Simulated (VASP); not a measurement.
# Be16H (a cell with a defect) in VASP: relaxation of the atoms with LDA

Aim: the relaxation of the atoms of Be16H (a cell with a defect) with LDA.

Everything below comes from runs of VASP 6.6.1. Logs are shortened: lines on timing, memory, paths and dates and some standing lists are left out, and cuts for length are marked.

### Step 1. The cell of the first run

The cell holds a defect, 17 atoms: a = 4.580 Å, b = 3.966 Å, c = 7.177 Å, α = 90.00°, β = 90.00°, γ = 90.00°.

### Step 2. Relaxation of the atoms, LDA

File INCAR:

```
ALGO = Normal
EDIFF = 1E-7
EDIFFG = -0.03
ENCUT = 520
GGA = CA
IBRION = 2
ISIF = 2
ISMEAR = 0
LASPH = T
LCHARG = F
LREAL = Auto
LWAVE = F
NELM = 80
NSW = 80
PREC = Accurate
SIGMA = 0.15
```

File KPOINTS:

```
k-points
0
Gamma
  4 4 3
```

File POSCAR:

```
Be16H
1.0
   -2.2900000000     -3.9663960000      0.0000000000
    3.4350000000     -1.9831980000      0.0000000000
    0.0000000000      0.0000000000      7.1768600000
Be H
16 1
Direct
    0.7500000700      0.5000000400      0.0000000000
    0.5000000400      0.3333333600      0.2500000000
    0.7500000700      0.5000000400      0.5000000000
    0.5000000400      0.3333333600      0.7500000000
    0.5000000300      0.0000000200      0.0000000000
    0.2500000400      0.8333333600      0.2500000000
    0.5000000300      0.0000000200      0.5000000000
    0.2500000400      0.8333333600      0.7500000000
    0.2500000300      0.5000000200      0.0000000000
    0.0000000100      0.3333333400      0.2500000000
    0.2500000300      0.5000000200      0.5000000000
    0.0000000100      0.3333333400      0.7500000000
    0.0000000000      0.0000000000      0.0000000000
    0.7500000800      0.8333333800      0.2500000000
    0.0000000000      0.0000000000      0.5000000000
    0.7500000800      0.8333333800      0.7500000000
    0.4933732500      0.3189822200      0.4360708600
```

Potentials or basis: VASP PAW LDA potentials, release 64 (Be, H).

On the command line:

```bash
$ cat potpaw_LDA.64/Be/POTCAR potpaw_LDA.64/H/POTCAR > POTCAR
$ mpirun -np 1 vasp_std > vasp.out
```

OUTCAR:

```text
EDIFF = 1E-7
   EDIFFG = -0.03
   ENCUT = 520
   GGA = CA
   IBRION = 2
   ISIF = 2
   ISMEAR = 0
   LASPH = T
   LREAL = Auto
   NELM = 80
   NSW = 80
   PREC = Accurate

 ion  position               nearest neighbor table
   1  0.750  0.500  0.000-  10 2.23  12 2.23  14 2.23  16 2.23   2 2.23   4 2.23  13 2.29   9 2.29
                            13 2.29   5 2.29   5 2.29   9 2.29
   2  0.500  0.333  0.250-  17 1.34   7 2.23   5 2.23  11 2.23   9 2.23   3 2.23   1 2.23  10 2.29
                             6 2.29  10 2.29   6 2.29  14 2.29  14 2.29
   3  0.750  0.500  0.500-  17 1.45  12 2.23  10 2.23  16 2.23  14 2.23   4 2.23   2 2.23  15 2.29
                            11 2.29  15 2.29   7 2.29   7 2.29  11 2.29
   4  0.500  0.333  0.750-   5 2.23   7 2.23   9 2.23  11 2.23   1 2.23   3 2.23  12 2.29   8 2.29
                            12 2.29   8 2.29  16 2.29  16 2.29
   5  0.500  0.000  0.000-   6 2.23   8 2.23   2 2.23   4 2.23  14 2.23  16 2.23  13 2.29   9 2.29
                            13 2.29   9 2.29   1 2.29   1 2.29
   6  0.250  0.833  0.250-   5 2.23   7 2.23   9 2.23  11 2.23  13 2.23  15 2.23  14 2.29   2 2.29
                            10 2.29   2 2.29  10 2.29  14 2.29
   7  0.500  0.000  0.500-  17 1.35   8 2.23   6 2.23   4 2.23   2 2.23  16 2.23  14 2.23  15 2.29
                            11 2.29  15 2.29  11 2.29   3 2.29   3 2.29
   8  0.250  0.833  0.750-   5 2.23   7 2.23   9 2.23  11 2.23  13 2.23  15 2.23  16 2.29   4 2.29
                            12 2.29   4 2.29  12 2.29  16 2.29
   9  0.250  0.500  0.000-  10 2.23  12 2.23   6 2.23   8 2.23   2 2.23   4 2.23   1 2.29   5 2.29
                            13 2.29   5 2.29  13 2.29   1 2.29
  10  0.000  0.333  0.250-   1 2.23   3 2.23   9 2.23  11 2.23  13 2.23  15 2.23  14 2.29   2 2.29
                            14 2.29   6 2.29   2 2.29   6 2.29
  11  0.250  0.500  0.500-  17 1.40  12 2.23  10 2.23   8 2.23   6 2.23   4 2.23   2 2.23   3 2.29
                             7 2.29  15 2.29   7 2.29  15 2.29   3 2.29
  12  0.000  0.333  0.750-   1 2.23   3 2.23   9 2.23  11 2.23  13 2.23  15 2.23  16 2.29   4 2.29
                            16 2.29   8 2.29   4 2.29   8 2.29
  13  0.000  0.000  0.000-  14 2.23  16 2.23  10 2.23  12 2.23   6 2.23   8 2.23   1 2.29   5 2.29
                             1 2.29   5 2.29   9 2.29   9 2.29
  14  0.750  0.833  0.250-  13 2.23  15 2.23   1 2.23   3 2.23   5 2.23   7 2.23  10 2.29   6 2.29
                            10 2.29   2 2.29   2 2.29   6 2.29
  15  0.000  0.000  0.500-  14 2.23  16 2.23  10 2.23  12 2.23   6 2.23   8 2.23   3 2.29   7 2.29
                             3 2.29   7 2.29  11 2.29  11 2.29
  16  0.750  0.833  0.750-  13 2.23  15 2.23   1 2.23   3 2.23   5 2.23   7 2.23  12 2.29   8 2.29
                            12 2.29   4 2.29   4 2.29   8 2.29
  17  0.493  0.319  0.436-   2 1.34   7 1.35  11 1.40   3 1.45

  LATTYP: Found a simple orthorhombic cell.
 ALAT       =     3.9663962620
 B/A-ratio  =     1.1547004875
 C/A-ratio  =     1.8094157835

  Lattice vectors:

 A1 = (  -3.4350000000,   1.9831980000,   0.0000000000)
 A2 = (  -2.2900000000,  -3.9663960000,   0.0000000000)
 A3 = (   0.0000000000,   0.0000000000,   7.1768600000)

Analysis of symmetry for initial positions (statically):
=====================================================================
 Subroutine PRICEL returns:
 Original cell was already a primitive cell.

 Routine SETGRP: Setting up the symmetry group for a
 simple orthorhombic supercell.

 Subroutine GETGRP returns: Found  1 space group operations
 (whereof  1 operations were pure point group operations)
 out of a pool of  8 trial point group operations.

The static configuration has the point symmetry C_1 .

Analysis of symmetry for dynamics (positions and initial velocities):
=====================================================================
 Subroutine PRICEL returns:
 Original cell was already a primitive cell.

 Routine SETGRP: Setting up the symmetry group for a
 simple orthorhombic supercell.

 Subroutine GETGRP returns: Found  1 space group operations
 (whereof  1 operations were pure point group operations)
 out of a pool of  8 trial point group operations.

The dynamic configuration has the point symmetry C_1 .

 Subroutine INISYM returns: Found  1 space group operations
 (whereof  1 operations are pure point group operations),
 and found     1 'primitive' translations

----------------------------------------------------------------------------------------

                                     Primitive cell

  volume of cell :     130.3755

  direct lattice vectors                    reciprocal lattice vectors
    -2.290000000 -3.966396000  0.000000000    -0.109170306 -0.189088533  0.000000000
     3.435000000 -1.983198000  0.000000000     0.218340611 -0.126059022  0.000000000
     0.000000000  0.000000000  7.176860000     0.000000000  0.000000000  0.139336702

  length of vectors
     4.579999697  3.966396262  7.176860000     0.218340626  0.252118027  0.139336702

  position of ions in fractional coordinates (direct lattice)
     0.750000070  0.500000040  0.000000000
     0.500000040  0.333333360  0.250000000
     0.750000070  0.500000040  0.500000000
     0.500000040  0.333333360  0.750000000
     0.500000030  0.000000020  0.000000000
     0.250000040  0.833333360  0.250000000
[... 9 lines left out ...]
     0.750000080  0.833333380  0.750000000
     0.493373250  0.318982220  0.436070860

  ion indices of the primitive-cell ions
   primitive index   ion index
                 1           1
                 2           2
                 3           3
                 4           4
                 5           5
                 6           6
[... 9 lines left out ...]
                16          16
                17          17

----------------------------------------------------------------------------------------

 KPOINTS: k-points

Automatic generation of k-mesh.
 Grid dimensions read from file:
 generate k-points for:    4    4    3

 Generating k-lattice:

  Cartesian coordinates                     Fractional coordinates (reciprocal lattice)
    -0.027292576 -0.047272133  0.000000000     0.250000000  0.000000000  0.000000000
     0.054585153 -0.031514755  0.000000000     0.000000000  0.250000000  0.000000000
     0.000000000  0.000000000  0.046445567     0.000000000  0.000000000  0.333333333

  Length of vectors
     0.054585156  0.063029507  0.046445567

  Shift w.r.t. Gamma in fractional coordinates (k-lattice)
     0.000000000  0.000000000  0.000000000

 Subroutine IBZKPT returns following result:
 ===========================================

 Found     26 irreducible k-points:

 Following reciprocal coordinates:
            Coordinates               Weight
  0.000000  0.000000  0.000000      1.000000
  0.250000  0.000000  0.000000      2.000000
  0.500000  0.000000  0.000000      1.000000
  0.000000  0.250000  0.000000      2.000000
  0.250000  0.250000  0.000000      2.000000
 -0.250000  0.250000  0.000000      2.000000
[... 16 lines left out ...]
  0.000000  0.500000  0.333333      2.000000
  0.250000  0.500000  0.333333      2.000000
 [... further k-points ...]
   k-points           NKPTS =     26   k-points in BZ     NKDIM =     26   number of bands    NBANDS=     25
   number of dos      NEDOS =    301   number of ions     NIONS =     17
   total plane-waves  NPLWV =  58320
   dimension x,y,z NGX =    36 NGY =   30 NGZ =   54
   dimension x,y,z NGXF=    72 NGYF=   60 NGZF=  108
   ions per type =              16   1
   NGX,Y,Z   is equivalent  to a cutoff of  13.07, 12.57, 12.51 a.u.
   NGXF,Y,Z  is equivalent  to a cutoff of  26.13, 25.15, 25.02 a.u.
 SYSTEM =  unknown system
   PREC   = accura    normal or accurate (medium, high low for compatibility)
   ISTART =      0    job   : 0-new  1-cont  2-samecut
   ICHARG =      2    charge: 1-file 2-atom 10-const
   ISPIN  =      1    spin polarized calculation?
   LNONCOLLINEAR =      F non collinear calculations
   LSORBIT =      F    spin-orbit coupling
   LASPH  =      T    aspherical Exc in radial PAW
   ENCUT  =  520.0 eV  38.22 Ry    6.18 a.u.   8.52  7.37 13.34*2*pi/ulx,y,z
   NELM   =     80;   NELMIN=  2; NELMDL= -5     # of ELM steps
   EDIFF  = 0.1E-06   stopping-criterion for ELM
   LREAL  =      T    real-space projection
   EDIFFG = -.3E-01   stopping-criterion for IOM
   NSW    =     80    number of steps for IOM
   IBRION =      2    ionic relax: 0-MD 1-quasi-New 2-CG
   NFREE  =      1    steps in history (QN), initial steepest desc. (CG)
   ISIF   =      2    stress and relaxation
   ISYM   =      2    0-nonsym 1-usesym 2-fastsym
   POTIM  = 0.5000    time-step for ionic-motion
   TEBEG  =    0.0;   TEEND  =   0.0 temperature during run
   PSTRESS=    0.0 pullay stress
   NELECT =      33.0000    total number of electrons
   NUPDOWN=      -1.0000    fix difference up-down
   EMIN   =  10.00;   EMAX   =-10.00  energy-range for DOS
   EFERMI =   0.00;   METHOD = LEGACY
   ISMEAR =     0;   SIGMA  =   0.15  broadening in eV -4-tet -1-fermi 0-gaus
   EFERMI_NEDOS =   21; number of points for ismear=-14 and -15
   IALGO  =     38    algorithm
   IMIX   =      4    mixing-type and parameters
     AMIX     =   0.40;   BMIX     =  1.00
     AMIX_MAG =   1.60;   BMIX_MAG =  1.00
  volume/ion in A,a.u.               =       7.67        51.75
  Fermi-wavevector in a.u.,A,eV,Ry     =   1.035573  1.956950 14.591049  1.072412
  Thomas-Fermi vector in A             =   2.169923
   LORBIT       =      0    0 simple, 1 ext, 2 COOP (PROOUT), +10 PAW based schemes
   GGA     = CA    functional components
   LHFCALC =     F    Hartree Fock is set to
   AEXX    =    0.0000 exact exchange contribution
   IVDW    =     0    specifies the selected vdW correction
   LEPSILON=     F    determine dielectric tensor
   LRPA    =     F    only Hartree local field effects (RPA)
 conjugate gradient relaxation of ions
 non-spin polarized calculation
 Gauss-broadening in eV      SIGMA  =   0.15
  energy-cutoff  :      520.00
  volume of cell :      130.38
 maximum number of plane-waves:      3529
 NGX is ok and might be reduce to    36

--------------------------------------- Ionic step        1  -------------------------------------------

 number of electron      32.9999999 magnetization

 Free energy of the ion-electron system (eV)
  ---------------------------------------------------
  ext. energy  EPLUGINS =         0.00000000
  ---------------------------------------------------
  free energy    TOTEN  =       -68.77292798 eV

  energy without entropy =      -68.75412210  energy(sigma->0) =      -68.76352504

------------------------ aborting loop because EDIFF is reached ----------------------------------------

  FORCE on cell =-STRESS in cart. coord.  units (eV):
  Direction    XX          YY          ZZ          XY          YZ          ZX
  --------------------------------------------------------------------------------------
  -------------------------------------------------------------------------------------
  Total       -3.3294954     -4.3168326     -2.0852091     -0.6451277      0.1911484     -0.2398899
  in kB      -40.9159818    -53.0493127    -25.6250170     -7.9279378      2.3490118     -2.9479940
  external PRESSURE =     -39.8634372 kB  Pullay stress =       0.0000000 kB
[... 134 lines left out ...]
  FREE ENERGIE OF THE ION-ELECTRON SYSTEM (eV)
  ---------------------------------------------------
  free  energy   TOTEN  =       -69.0735841092 eV

  energy  without entropy=      -69.0544316910  energy(sigma->0) =      -69.06400790

[... ionic steps 4 to 7 ...]

--------------------------------------- Ionic step        8  -------------------------------------------

 number of electron      33.0000000 magnetization

------------------------ aborting loop because EDIFF is reached ----------------------------------------
[... 97 lines left out ...]
--------------------------------------- Ionic step       10  -------------------------------------------

 number of electron      33.0000001 magnetization

 Free energy of the ion-electron system (eV)
  ---------------------------------------------------
  ext. energy  EPLUGINS =         0.00000000
  ---------------------------------------------------
  free energy    TOTEN  =       -69.13136700 eV

  energy without entropy =      -69.11338712  energy(sigma->0) =      -69.12237706

 E-fermi :   7.2180     XC(G=0): -10.5977

 val. band max:        7.2073980136   @ k =   0.0000   0.2500   0.0000
 cond. band min:       7.2759788873   @ k =   0.0000   0.0000   0.0000
 fundamental gap:      0.0685808737
 Fermi energy:         7.2179609289

 k-point     1 :       0.0000    0.0000    0.0000
  band No.  band energies     occupation
      1      -5.2462      2.00000
      2      -3.0862      2.00000
      3      -2.3209      2.00000
      4      -0.4708      2.00000
      5       0.7818      2.00000
      6       1.3487      2.00000
[... 661 lines left out ...]
     24      11.0303      0.00000
     25      12.3792      0.00000

 [... further k-points ...]

------------------------ aborting loop because EDIFF is reached ----------------------------------------

  FORCE on cell =-STRESS in cart. coord.  units (eV):
  Direction    XX          YY          ZZ          XY          YZ          ZX
  --------------------------------------------------------------------------------------
  -------------------------------------------------------------------------------------
  Total       -3.7681352     -3.6162486     -3.5218891      0.1315465      0.0131674     -0.0231047
  in kB      -46.3064013    -44.4398763    -43.2802968      1.6165680      0.1618140     -0.2839329
  external PRESSURE =     -44.6755248 kB  Pullay stress =       0.0000000 kB
[... 32 lines left out ...]
  FREE ENERGIE OF THE ION-ELECTRON SYSTEM (eV)
  ---------------------------------------------------
  free  energy   TOTEN  =       -69.1313669979 eV

  energy  without entropy=      -69.1133871238  energy(sigma->0) =      -69.12237706

 reached required accuracy - stopping structural energy minimisation
```

Wall time 11 min (1 thread of Intel Xeon (Emerald Rapids), shared host); peak memory 0.22 GiB.

Results:

```yaml
Free_energy: -69.1314 eV
Energy_gained_by_relaxing: 21.1 meV/atom
Ionic_steps: 10
Pressure_after_relaxing: -4.5 GPa
Largest_force_after_relaxing: 0.029 eV/Å
Band_gap_on_the_k_mesh: zero (an odd number of electrons rules out a gap without spin polarisation)
```

Forces in eV/Å, atoms in the order of the input:
```
Be   0.006 -0.005 -0.015
Be   0.007 -0.003 -0.002
Be  -0.008  0.005 -0.006
Be   0.010 -0.006 -0.022
Be   0.008 -0.002  0.000
Be  -0.005 -0.002 -0.003
Be  -0.008  0.007  0.013
Be   0.004 -0.002  0.012
Be   0.003 -0.003 -0.013
Be  -0.001 -0.002 -0.018
Be  -0.010  0.003 -0.007
Be  -0.007  0.003  0.012
Be   0.000  0.001  0.003
Be  -0.001  0.005 -0.004
Be   0.007 -0.006  0.013
Be   0.000 -0.003  0.010
H   -0.003  0.008  0.028
```

Stress tensor (GPa, compression positive):
```
-4.63  0.16 -0.03
 0.16 -4.44  0.02
-0.03  0.02 -4.33
```

The path:
```csv
step,energy change (eV),largest force (eV/Å),pressure (GPa)
1,0.0000,1.6820,-3.99
2,-0.2773,0.4580,-4.46
3,-0.3007,0.3286,-4.45
4,-0.3201,0.2848,-4.48
5,-0.3349,0.2665,-4.48
6,-0.3457,0.1695,-4.48
7,-0.3510,0.1364,-4.47
8,-0.3569,0.0539,-4.46
9,-0.3573,0.0628,-4.45
10,-0.3584,0.0291,-4.47
```

Final structure:
```
Be H
1.0
    -2.29000   -3.96640    0.00000
     3.43500   -1.98320    0.00000
     0.00000    0.00000    7.17686
Be H
16 1
Cartesian
  -0.0073 -3.9641 7.1692
  -0.0057 -2.6389 1.7586
  -0.0052 -4.0792 3.5858
  -0.0062 -2.6385 5.4232
  2.2725 -3.9544 7.1601
  2.2945 -2.6308 1.7681
  2.1780 -3.8998 3.5750
  2.2877 -2.6397 5.3609
  1.1419 -1.9748 7.1689
  -1.1446 -4.6253 1.7682
  1.2412 -1.9194 3.5856
  -1.1439 -4.6259 5.3753
  1.1446 -5.9474 7.1530
  1.1373 -4.6350 1.7682
  -2.2511 -3.9866 3.5647
  1.1423 -4.6243 5.3614
  -0.0049 -2.6404 3.3520
```

Levels at points of the mesh, in eV from the Fermi level:
```
           k point  band 14  band 15  band 16  band 17  band 18  band 19
(0.00, 0.00, 0.00)    -3.74    -0.86     0.06     0.36     0.54     0.84
(0.50, 0.00, 0.00)    -2.48    -2.42    -2.40    -0.38    -0.09     0.33
(0.00, 0.50, 0.00)    -3.71    -2.78    -2.63    -0.14     0.62     0.65
(0.50, 0.50, 0.00)    -1.14    -1.03    -0.90    -0.46     0.27     0.44
```

Caveat: the k points lie up to 0.40 Å⁻¹ apart, too coarse for converged energies and pressures of a metal.

The gap in the log of VASP goes by the Fermi energy; the results here count the filled bands.